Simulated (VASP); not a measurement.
**AlP: single point with LDA**

AlP, a slab with vacuum:

```
Al P
1.0
     3.90100    0.00000    0.00000
    -1.95050    3.37837    0.00000
     0.00000    0.00000   28.00000
Al P
1 1
Direct
  0.33333 0.66667 0.50000
  0.66667 0.33333 0.50000
```

- Program: VASP 6.6.1
- Task: single point
- Functional: LDA
- Potentials or basis: VASP PAW LDA potentials, release 64 (Al, P)
- Cutoff: 400 eV
- k mesh: 9 × 9 × 1
- Occupations: gaussian, width 0.02 eV
- Spin: no spin polarisation

```
Band gap on the k mesh : 2.30 eV (least direct gap 2.59 eV)
```

Levels at points of the mesh, in eV from the valence-band top:
| k point | band 2 | band 3 | band 4 | band 5 | band 6 | band 7 |
| --- | --- | --- | --- | --- | --- | --- |
| (0.00, 0.00, 0.00) | -1.98 | -0.92 | -0.92 | 2.38 | 4.47 | 4.54 |

Wall time 77 s on 1 thread of Intel(R) Xeon(R) Platinum 8375C CPU @ 2.90GHz (Ice Lake), with other jobs on the host, peak memory 0.29 GiB.
